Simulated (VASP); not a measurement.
# YMg2CdSe (P4mm) in VASP: single point with PBE

Aim: the single point of YMg2CdSe with PBE.

All numbers are computed with VASP 6.6.1; they aren't measurements. Logs are shortened: lines on timing, memory, paths and dates and some standing lists are left out, and cuts for length are marked.

## (1) The cell of the first run

The structure is tetragonal, space group P4mm (No. 99). Conventional cell: a = 3.764 Å, b = 3.764 Å, c = 8.950 Å, α = 90.00°, β = 90.00°, γ = 90.00°. Within 3.8 Å of Y (site symmetry 4mm) lie 4 Se at 2.87 Å and 4 Mg at 3.42 Å and 1 Cd at 3.67 Å and 4 Y at 3.76 Å. Within 3.5 Å of Mg (site symmetry 4mm) lie 1 Se at 2.65 Å and 1 Mg at 3.07 Å and 4 Cd at 3.08 Å. Mg (site symmetry 4mm) has 4 Cd at 3.07 Å and 5 Mg at 3.07 to 3.76 Å and 1 Se at 3.22 Å and 4 Y at 3.42 Å within 4.0 Å. Within 4.0 Å of Cd (site symmetry 4mm) lie 8 Mg at 3.07 to 3.08 Å and 1 Y at 3.67 Å and 4 Cd at 3.76 Å. Se (site symmetry 4mm) has 2 Mg at 2.65 to 3.22 Å and 4 Y at 2.87 Å within 3.5 Å.

## (2) Single point, PBE

Input file INCAR:

```
PREC     = Accurate       # precision mode
ENCUT    = 600            # plane-wave cutoff, eV
EDIFF    = 1E-6           # SCF threshold, eV
ISMEAR   = 0              # smearing method
SIGMA    = 0.1            # smearing width, eV
LREAL    = False          # projectors in reciprocal space
LASPH    = True           # aspherical terms in the spheres
NELM     = 120            # most SCF steps
ALGO     = Normal         # electronic algorithm
ISIF     = 2              # what is computed and relaxed
LWAVE    = False          # write WAVECAR
LCHARG   = True           # write CHGCAR
GGA      = PE             # functional
LELF     = True           # ELF
LVHAR    = True         
NBANDS   = 24             # bands
GGA_COMPAT= False
```

Input file KPOINTS:

```
Automatic mesh
0
Gamma
  4 4 2
```

Input file POSCAR:

```
YMg2CdSe
1.0
    3.7640776184      0.0000000000      0.0000000000
    0.0000000000      3.7640776184      0.0000000000
    0.0000000000      0.0000000000      8.9500621495
Y Mg Cd Se
1 2 1 1
Direct
    0.5000000000      0.5000000000      0.0773547916
    0.0000000000      0.0000000000      0.6606666656
    0.0000000000      0.0000000000      0.3171340075
    0.5000000000      0.5000000000      0.4878581186
    0.0000000000      0.0000000000      0.9569864167
```

Potentials or basis: VASP PAW PBE potentials, release 64 (Y_sv, Mg, Cd, Se).

On the command line:

```sh
$ cat potpaw_PBE.64/Y_sv/POTCAR potpaw_PBE.64/Mg/POTCAR potpaw_PBE.64/Cd/POTCAR potpaw_PBE.64/Se/POTCAR > POTCAR
$ mpirun -np 1 vasp_std > vasp.out
```

OUTCAR:

```text
PREC = Accurate
   ENCUT = 600
   EDIFF = 1E-6
   ISMEAR = 0
   LREAL = False
   LASPH = True
   NELM = 120
   ISIF = 2
   GGA = PE

 ion  position               nearest neighbor table
   1  0.500  0.500  0.077-   5 2.87   5 2.87   5 2.87   5 2.87   3 3.42   3 3.42   3 3.42   3 3.42
                             4 3.67
   2  0.000  0.000  0.661-   5 2.65   3 3.07   4 3.08   4 3.08   4 3.08   4 3.08
   3  0.000  0.000  0.317-   4 3.07   4 3.07   4 3.07   4 3.07   2 3.07   5 3.22   1 3.42   1 3.42
                             1 3.42   1 3.42
   4  0.500  0.500  0.488-   3 3.07   3 3.07   3 3.07   3 3.07   2 3.08   2 3.08   2 3.08   2 3.08
                             1 3.67
   5  0.000  0.000  0.957-   2 2.65   1 2.87   1 2.87   1 2.87   1 2.87   3 3.22

  LATTYP: Found a simple tetragonal cell.
 ALAT       =     3.7640776184
 C/A-ratio  =     2.3777570648

  Lattice vectors:

 A1 = (   3.7640776184,   0.0000000000,   0.0000000000)
 A2 = (   0.0000000000,   3.7640776184,   0.0000000000)
 A3 = (   0.0000000000,   0.0000000000,   8.9500621495)

Analysis of symmetry for initial positions (statically):
=====================================================================
 Subroutine PRICEL returns:
 Original cell was already a primitive cell.

 Routine SETGRP: Setting up the symmetry group for a
 simple tetragonal supercell.

 Subroutine GETGRP returns: Found  8 space group operations
 (whereof  8 operations were pure point group operations)
 out of a pool of 16 trial point group operations.

The static configuration has the point symmetry C_4v.

Analysis of symmetry for dynamics (positions and initial velocities):
=====================================================================
 Subroutine PRICEL returns:
 Original cell was already a primitive cell.

 Routine SETGRP: Setting up the symmetry group for a
 simple tetragonal supercell.

 Subroutine GETGRP returns: Found  8 space group operations
 (whereof  8 operations were pure point group operations)
 out of a pool of 16 trial point group operations.

The dynamic configuration has the point symmetry C_4v.

 Subroutine INISYM returns: Found  8 space group operations
 (whereof  8 operations are pure point group operations),
 and found     1 'primitive' translations

----------------------------------------------------------------------------------------

                                     Primitive cell

  volume of cell :     126.8070

  direct lattice vectors                    reciprocal lattice vectors
     3.764077618  0.000000000  0.000000000     0.265669336  0.000000000  0.000000000
     0.000000000  3.764077618  0.000000000     0.000000000  0.265669336  0.000000000
     0.000000000  0.000000000  8.950062150     0.000000000  0.000000000  0.111731068

  length of vectors
     3.764077618  3.764077618  8.950062150     0.265669336  0.265669336  0.111731068

  position of ions in fractional coordinates (direct lattice)
     0.500000000  0.500000000  0.077354792
     0.000000000  0.000000000  0.660666666
     0.000000000  0.000000000  0.317134008
     0.500000000  0.500000000  0.487858119
     0.000000000  0.000000000  0.956986417

  ion indices of the primitive-cell ions
   primitive index   ion index
                 1           1
                 2           2
                 3           3
                 4           4
                 5           5

----------------------------------------------------------------------------------------

 KPOINTS: Automatic mesh

Automatic generation of k-mesh.
 Grid dimensions read from file:
 generate k-points for:    4    4    2

 Generating k-lattice:

  Cartesian coordinates                     Fractional coordinates (reciprocal lattice)
     0.066417334  0.000000000  0.000000000     0.250000000  0.000000000  0.000000000
     0.000000000  0.066417334  0.000000000     0.000000000  0.250000000  0.000000000
     0.000000000  0.000000000  0.055865534     0.000000000  0.000000000  0.500000000

  Length of vectors
     0.066417334  0.066417334  0.055865534

  Shift w.r.t. Gamma in fractional coordinates (k-lattice)
     0.000000000  0.000000000  0.000000000

 Subroutine IBZKPT returns following result:
 ===========================================

 Found     12 irreducible k-points:

 Following reciprocal coordinates:
            Coordinates               Weight
  0.000000  0.000000  0.000000      1.000000
  0.250000  0.000000  0.000000      4.000000
  0.500000  0.000000  0.000000      2.000000
  0.250000  0.250000  0.000000      4.000000
  0.500000  0.250000  0.000000      4.000000
  0.500000  0.500000  0.000000      1.000000
  0.000000  0.000000  0.500000      1.000000
  0.250000  0.000000  0.500000      4.000000
  0.500000  0.000000  0.500000      2.000000
  0.250000  0.250000  0.500000      4.000000
  0.500000  0.250000  0.500000      4.000000
  0.500000  0.500000  0.500000      1.000000
   k-points           NKPTS =     12   k-points in BZ     NKDIM =     12   number of bands    NBANDS=     24
   number of dos      NEDOS =    301   number of ions     NIONS =      5
   total plane-waves  NPLWV =  64800
   dimension x,y,z NGX =    30 NGY =   30 NGZ =   72
   dimension x,y,z NGXF=    60 NGYF=   60 NGZF=  144
   ions per type =               1   2   1   1
   NGX,Y,Z   is equivalent  to a cutoff of  13.25, 13.25, 13.37 a.u.
   NGXF,Y,Z  is equivalent  to a cutoff of  26.50, 26.50, 26.75 a.u.
 SYSTEM =  unknown system
   PREC   = accura    normal or accurate (medium, high low for compatibility)
   ISTART =      0    job   : 0-new  1-cont  2-samecut
   ICHARG =      2    charge: 1-file 2-atom 10-const
   ISPIN  =      1    spin polarized calculation?
   LNONCOLLINEAR =      F non collinear calculations
   LSORBIT =      F    spin-orbit coupling
   LASPH  =      T    aspherical Exc in radial PAW
   ENCUT  =  600.0 eV  44.10 Ry    6.64 a.u.   7.52  7.52 17.88*2*pi/ulx,y,z
   NELM   =    120;   NELMIN=  2; NELMDL= -5     # of ELM steps
   EDIFF  = 0.1E-05   stopping-criterion for ELM
   LREAL  =      F    real-space projection
   EDIFFG = 0.1E-04   stopping-criterion for IOM
   NSW    =      0    number of steps for IOM
   IBRION =     -1    ionic relax: 0-MD 1-quasi-New 2-CG
   NFREE  =      0    steps in history (QN), initial steepest desc. (CG)
   ISIF   =      2    stress and relaxation
   ISYM   =      2    0-nonsym 1-usesym 2-fastsym
   POTIM  = 0.5000    time-step for ionic-motion
   TEBEG  =    0.0;   TEEND  =   0.0 temperature during run
   PSTRESS=    0.0 pullay stress
   NELECT =      33.0000    total number of electrons
   NUPDOWN=      -1.0000    fix difference up-down
   EMIN   =  10.00;   EMAX   =-10.00  energy-range for DOS
   EFERMI =   0.00;   METHOD = LEGACY
   ISMEAR =     0;   SIGMA  =   0.10  broadening in eV -4-tet -1-fermi 0-gaus
   EFERMI_NEDOS =   21; number of points for ismear=-14 and -15
   IALGO  =     38    algorithm
   IMIX   =      4    mixing-type and parameters
     AMIX     =   0.40;   BMIX     =  1.00
     AMIX_MAG =   1.60;   BMIX_MAG =  1.00
  volume/ion in A,a.u.               =      25.36       171.15
  Fermi-wavevector in a.u.,A,eV,Ry     =   1.045198  1.975137 14.863522  1.092438
  Thomas-Fermi vector in A             =   2.179983
   LORBIT       =      0    0 simple, 1 ext, 2 COOP (PROOUT), +10 PAW based schemes
   GGA     = PE    functional components
   LHFCALC =     F    Hartree Fock is set to
   AEXX    =    0.0000 exact exchange contribution
   IVDW    =     0    specifies the selected vdW correction
   LEPSILON=     F    determine dielectric tensor
   LRPA    =     F    only Hartree local field effects (RPA)
 non-spin polarized calculation
 Gauss-broadening in eV      SIGMA  =   0.10
  energy-cutoff  :      600.00
  volume of cell :      126.81
 maximum number of plane-waves:      4291
   NGX = 15   NGY = 15   NGZ = 35

 number of electron      33.0000002 magnetization

 Free energy of the ion-electron system (eV)
  ---------------------------------------------------
  ext. energy  EPLUGINS =         0.00000000
  ---------------------------------------------------
  free energy    TOTEN  =       -16.54348195 eV

  energy without entropy =      -16.52615906  energy(sigma->0) =      -16.53482051

 E-fermi :   3.1614     XC(G=0):  -9.1871

 val. band max:        3.1502999820   @ k =   0.5000   0.2500   0.0000
 cond. band min:       3.2336722082   @ k =   0.2500   0.0000   0.0000
 fundamental gap:      0.0833722262
 Fermi energy:         3.1613880552

 k-point     1 :       0.0000    0.0000    0.0000
  band No.  band energies     occupation
      1     -40.0515      2.00000
      2     -20.1076      2.00000
      3     -19.9762      2.00000
      4     -19.9762      2.00000
      5     -10.9711      2.00000
      6      -5.6623      2.00000
[... 16 lines left out ...]
     23       7.0282      0.00000
     24       7.4494      0.00000

 k-point     2 :       0.2500    0.0000    0.0000
  band No.  band energies     occupation
      1     -40.0449      2.00000
      2     -20.1164      2.00000
      3     -20.0816      2.00000
      4     -19.9621      2.00000
      5     -10.6992      2.00000
      6      -5.6107      2.00000
[... 16 lines left out ...]
     23       7.1450      0.00000
     24       7.7792      0.00000

 k-point     3 :       0.5000    0.0000    0.0000
  band No.  band energies     occupation
      1     -40.0382      2.00000
      2     -20.2351      2.00000
      3     -20.0724      2.00000
      4     -19.9480      2.00000
      5     -10.4076      2.00000
      6      -5.5904      2.00000
[... 16 lines left out ...]
     23       6.7984      0.00000
     24       7.6105      0.00000
[... 190 lines left out ...]
 k-point    11 :       0.5000    0.2500    0.5000
  band No.  band energies     occupation
      1     -40.0319      2.00000
      2     -20.1999      2.00000
      3     -20.0653      2.00000
      4     -20.0516      2.00000
      5     -10.4038      2.00000
      6      -5.6692      2.00000
[... 16 lines left out ...]
     23       6.6007      0.00000
     24       7.4157      0.00000

 k-point    12 :       0.5000    0.5000    0.5000
  band No.  band energies     occupation
      1     -40.0256      2.00000
      2     -20.1641      2.00000
      3     -20.1641      2.00000
      4     -20.0464      2.00000
      5     -10.4039      2.00000
      6      -5.7745      2.00000
[... 16 lines left out ...]
     23       6.2881      0.00000
     24       7.0437      0.00000

------------------------ aborting loop because EDIFF is reached ----------------------------------------

  FORCE on cell =-STRESS in cart. coord.  units (eV):
  Direction    XX          YY          ZZ          XY          YZ          ZX
  --------------------------------------------------------------------------------------
  -------------------------------------------------------------------------------------
  Total        0.0721355      0.0721355     -0.1025039      0.0000000     -0.0000000      0.0000000
  in kB        0.9114152      0.9114152     -1.2951134      0.0000000     -0.0000000      0.0000000
  external PRESSURE =       0.1759057 kB  Pullay stress =       0.0000000 kB

 VOLUME and BASIS-vectors are now :
 -----------------------------------------------------------------------------
  energy-cutoff  :      600.00
  volume of cell :      126.81
      direct lattice vectors                 reciprocal lattice vectors
     3.764077618  0.000000000  0.000000000     0.265669336  0.000000000  0.000000000
     0.000000000  3.764077618  0.000000000     0.000000000  0.265669336  0.000000000
     0.000000000  0.000000000  8.950062150     0.000000000  0.000000000  0.111731068

 POSITION                                       TOTAL-FORCE (eV/Angst)
 -----------------------------------------------------------------------------------
      1.88204      1.88204      0.69233         0.000000     -0.000000      0.333106
      0.00000      0.00000      5.91301         0.000000      0.000000      0.006716
      0.00000      0.00000      2.83837         0.000000      0.000000     -0.075808
      1.88204      1.88204      4.36636         0.000000      0.000000     -0.190228
      0.00000      0.00000      8.56509         0.000000      0.000000     -0.073786
 -----------------------------------------------------------------------------------
    total drift:                                0.000000      0.000000     -0.000254

  FREE ENERGIE OF THE ION-ELECTRON SYSTEM (eV)
  ---------------------------------------------------
  free  energy   TOTEN  =       -16.5434819548 eV

  energy  without entropy=      -16.5261590622  energy(sigma->0) =      -16.53482051
```

Run time: 98 s. Hardware: 1 thread of Intel Xeon 8481C, shared host; peak memory 0.29 GiB.

What came out:

* Free energy: -16.5435 eV
* Pressure: 0.0 GPa
* Largest force: 0.333 eV/Å
* Band gap on the k mesh: zero (an odd number of electrons rules out a gap without spin polarisation)

Forces in eV/Å, atoms in the order of the input:
```
Y    0.000  0.000  0.333
Mg   0.000  0.000  0.007
Mg   0.000  0.000 -0.076
Cd   0.000  0.000 -0.190
Se   0.000  0.000 -0.074
```

Levels at points of the mesh, in eV from the Fermi level:
```
           k point  band 14  band 15  band 16  band 17  band 18  band 19  band 20  band 21
(0.00, 0.00, 0.00)    -2.62    -2.28    -0.79    -0.38     2.50     2.52     2.52     2.63
(0.50, 0.00, 0.00)    -3.77    -3.19    -1.28    -0.36     0.77     1.75     2.29     2.78
(0.50, 0.50, 0.00)    -1.61    -1.36    -1.36    -0.22     0.55     0.55     1.50     2.13
(0.00, 0.00, 0.50)    -2.62    -2.62    -0.79     1.63     2.39     2.53     2.53     2.63
(0.50, 0.00, 0.50)    -3.19    -3.10    -1.26    -0.84     0.23     2.18     2.28     3.26
(0.50, 0.50, 0.50)    -1.52    -1.37    -1.37     0.21     0.60     0.64     0.64     1.32
```

Caveat: the k points lie up to 0.42 Å⁻¹ apart, too coarse for converged energies and pressures of a metal.

The gap in the log of VASP goes by the Fermi energy; the results here count the filled bands.